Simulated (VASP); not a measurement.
# ZrO2 (d.b) (Fm-3m) in VASP: single point with PBE+D3(BJ)

Aim: the single point of ZrO2 (d.b) with PBE+D3(BJ).

All numbers are computed with VASP 6.6.1; they aren't measurements. Logs are shortened: lines on timing, memory, paths and dates and some standing lists are left out, and cuts for length are marked.

**1. The cell of the first run**

The structure is cubic, space group Fm-3m (No. 225). Conventional cell: a = 5.088 Å, b = 5.088 Å, c = 5.088 Å, α = 90.00°, β = 90.00°, γ = 90.00°. Zr (site symmetry m-3m) has 8 O at 2.20 Å within 2.9 Å. Within 2.9 Å of O (site symmetry -43m) lie 4 Zr at 2.20 Å and 6 O at 2.54 Å.

**2. Single point, PBE+D3(BJ)**

The input, INCAR:

```
SYSTEM = ZrO2
PREC     = Accurate       ! precision mode
ENCUT    = 600            ! plane-wave cutoff, eV
EDIFF    = 1E-6           ! SCF threshold, eV
ISMEAR   = 0              ! smearing method
SIGMA    = 0.02           ! smearing width, eV
LREAL    = .FALSE.        ! projectors in reciprocal space
LASPH    = .TRUE.         ! aspherical terms in the spheres
NELM     = 120            ! most SCF steps
ALGO     = Normal         ! electronic algorithm
ISIF     = 2              ! what is computed and relaxed
LWAVE    = .FALSE.        ! write WAVECAR
LCHARG   = .FALSE.        ! write CHGCAR
GGA      = PE             ! functional
IVDW     = 12             ! dispersion correction
NBANDS   = 19             ! bands
GGA_COMPAT= .FALSE.
```

The input, KPOINTS:

```
regular mesh
0
G
  8 8 8
  0 0 0
```

The input, POSCAR:

```
ZrO2
1.0
    0.0000000000      2.5437752508      2.5437752508
    2.5437752508      0.0000000000      2.5437752508
    2.5437752508      2.5437752508      0.0000000000
Zr O
1 2
Direct
    0.0000000000      0.0000000000      0.0000000000
    0.2500000000      0.2500000000      0.2500000000
    0.7500000000      0.7500000000      0.7500000000
```

Potentials or basis: VASP PAW PBE potentials, release 64 (Zr_sv, O).

Command:

```console
cat potpaw_PBE.64/Zr_sv/POTCAR potpaw_PBE.64/O/POTCAR > POTCAR
mpirun -np 1 vasp_std > vasp.out
```

OUTCAR:

```text
SYSTEM = ZrO2
   PREC = Accurate
   ENCUT = 600
   EDIFF = 1E-6
   ISMEAR = 0
   LREAL = .FALSE.
   LASPH = .TRUE.
   NELM = 120
   ISIF = 2
   GGA = PE
   IVDW = 12
 IVDW          = 12

 ion  position               nearest neighbor table
   1  0.000  0.000  0.000-   3 2.20   3 2.20   3 2.20   2 2.20   3 2.20   2 2.20   2 2.20   2 2.20

   2  0.250  0.250  0.250-   1 2.20   1 2.20   1 2.20   1 2.20
   3  0.750  0.750  0.750-   1 2.20   1 2.20   1 2.20   1 2.20

  LATTYP: Found a face centered cubic cell.
 ALAT       =     5.0875505016

  Lattice vectors:

 A1 = (   0.0000000000,   2.5437752508,   2.5437752508)
 A2 = (   2.5437752508,   0.0000000000,   2.5437752508)
 A3 = (   2.5437752508,   2.5437752508,   0.0000000000)

Analysis of symmetry for initial positions (statically):
=====================================================================
 Subroutine PRICEL returns:
 Original cell was already a primitive cell.

 Routine SETGRP: Setting up the symmetry group for a
 face centered cubic supercell.

 Subroutine GETGRP returns: Found 48 space group operations
 (whereof 48 operations were pure point group operations)
 out of a pool of 48 trial point group operations.

The static configuration has the point symmetry O_h .

Analysis of symmetry for dynamics (positions and initial velocities):
=====================================================================
 Subroutine PRICEL returns:
 Original cell was already a primitive cell.

 Routine SETGRP: Setting up the symmetry group for a
 face centered cubic supercell.

 Subroutine GETGRP returns: Found 48 space group operations
 (whereof 48 operations were pure point group operations)
 out of a pool of 48 trial point group operations.

The dynamic configuration has the point symmetry O_h .

 Subroutine INISYM returns: Found 48 space group operations
 (whereof 48 operations are pure point group operations),
 and found     1 'primitive' translations

----------------------------------------------------------------------------------------

                                     Primitive cell

  volume of cell :      32.9205

  direct lattice vectors                    reciprocal lattice vectors
     0.000000000  2.543775251  2.543775251    -0.196558245  0.196558245  0.196558245
     2.543775251  0.000000000  2.543775251     0.196558245 -0.196558245  0.196558245
     2.543775251  2.543775251  0.000000000     0.196558245  0.196558245 -0.196558245

  length of vectors
[... 78 lines left out ...]
   ISPIN  =      1    spin polarized calculation?
   LNONCOLLINEAR =      F non collinear calculations
   LSORBIT =      F    spin-orbit coupling
   LASPH  =      T    aspherical Exc in radial PAW
   ENCUT  =  600.0 eV  44.10 Ry    6.64 a.u.   7.18  7.18  7.18*2*pi/ulx,y,z
   NELM   =    120;   NELMIN=  2; NELMDL= -5     # of ELM steps
   EDIFF  = 0.1E-05   stopping-criterion for ELM
   LREAL  =      F    real-space projection
[... 7 lines left out ...]
   TEBEG  =    0.0;   TEEND  =   0.0 temperature during run
   PSTRESS=    0.0 pullay stress
   NELECT =      24.0000    total number of electrons
   NUPDOWN=      -1.0000    fix difference up-down
   EMIN   =  10.00;   EMAX   =-10.00  energy-range for DOS
   EFERMI =   0.00;   METHOD = LEGACY
   ISMEAR =     0;   SIGMA  =   0.02  broadening in eV -4-tet -1-fermi 0-gaus
   EFERMI_NEDOS =   21; number of points for ismear=-14 and -15
   IALGO  =     38    algorithm
   IMIX   =      4    mixing-type and parameters
     AMIX     =   0.40;   BMIX     =  1.00
     AMIX_MAG =   1.60;   BMIX_MAG =  1.00
  volume/ion in A,a.u.               =      10.97        74.05
  Fermi-wavevector in a.u.,A,eV,Ry     =   1.473409  2.784338 29.537332  2.170933
  Thomas-Fermi vector in A             =   2.588305
   LORBIT       =      0    0 simple, 1 ext, 2 COOP (PROOUT), +10 PAW based schemes
   GGA     = PE    functional components
   LHFCALC =     F    Hartree Fock is set to
   AEXX    =    0.0000 exact exchange contribution
   IVDW    =    12    specifies the selected vdW correction
   LEPSILON=     F    determine dielectric tensor
   LRPA    =     F    only Hartree local field effects (RPA)
 non-spin polarized calculation
 Gauss-broadening in eV      SIGMA  =   0.02
  energy-cutoff  :      600.00
  volume of cell :       32.92
 maximum number of plane-waves:      1121
 NGX is ok and might be reduce to    30
   NGX = 15   NGY = 15   NGZ = 15

 number of electron      23.9999995 magnetization

 Free energy of the ion-electron system (eV)
  ---------------------------------------------------
  ext. energy  EPLUGINS =         0.00000000
  ---------------------------------------------------
  free energy    TOTEN  =       -28.56450816 eV

  energy without entropy =      -28.56450816  energy(sigma->0) =      -28.56450816

 E-fermi :   7.4495     XC(G=0): -11.7903

 val. band max:        7.2378691602   @ k =   0.5000   0.5000   0.0000
 cond. band min:      10.5959659976   @ k =   0.0000   0.0000   0.0000
 fundamental gap:      3.3580968374
 Fermi energy:         7.4495265901

 k-point     1 :       0.0000    0.0000    0.0000
  band No.  band energies     occupation
      1     -40.8429      2.00000
      2     -18.6634      2.00000
      3     -18.6634      2.00000
      4     -18.6634      2.00000
      5     -10.9648      2.00000
      6      -8.4027      2.00000
[... 505 lines left out ...]
      6      -8.9888      2.00000
[... 11 lines left out ...]
     18      17.9174      0.00000
     19      21.8424      0.00000

 [... further k-points ...]

------------------------ aborting loop because EDIFF is reached ----------------------------------------

 Edisp (eV)   -0.80223

 E8    (eV) :    -0.3429

  FORCE on cell =-STRESS in cart. coord.  units (eV):
  Direction    XX          YY          ZZ          XY          YZ          ZX
  --------------------------------------------------------------------------------------
  -------------------------------------------------------------------------------------
  Total       0.01823     0.01823     0.01823     0.00000    -0.00000    -0.00000
  in kB       0.88704     0.88704     0.88704     0.00000    -0.00000    -0.00000
  external pressure =        0.89 kB  Pullay stress =        0.00 kB

 VOLUME and BASIS-vectors are now :
 -----------------------------------------------------------------------------
  energy-cutoff  :      600.00
  volume of cell :       32.92
      direct lattice vectors                 reciprocal lattice vectors
     0.000000000  2.543775251  2.543775251    -0.196558245  0.196558245  0.196558245
     2.543775251  0.000000000  2.543775251     0.196558245 -0.196558245  0.196558245
     2.543775251  2.543775251  0.000000000     0.196558245  0.196558245 -0.196558245

 POSITION                                       TOTAL-FORCE (eV/Angst)
 -----------------------------------------------------------------------------------
      0.00000      0.00000      0.00000         0.000000      0.000000      0.000000
      1.27189      1.27189      1.27189        -0.000000     -0.000000     -0.000000
      3.81566      3.81566      3.81566         0.000000      0.000000      0.000000
 -----------------------------------------------------------------------------------
    total drift:                                0.000000     -0.000000      0.000000

  FREE ENERGIE OF THE ION-ELECTRON SYSTEM (eV)
  ---------------------------------------------------
  free  energy   TOTEN  =       -29.3667387197 eV

  energy  without entropy=      -29.3667387197  energy(sigma->0) =      -29.36673872
```

Run time: 31 s. Hardware: 1 thread of Intel Xeon Platinum 8259CL at 2.50GHz (Skylake/Cascade Lake), shared host; peak memory 0.19 GiB.

Results:

```
Free energy                : -29.3667 eV
Pressure                   : 0.1 GPa
Band gap on the k mesh     : 3.36 eV, indirect (least direct gap 3.80 eV)
Dispersion energy per atom : -0.267 eV
```

A k mesh can miss the band edges.
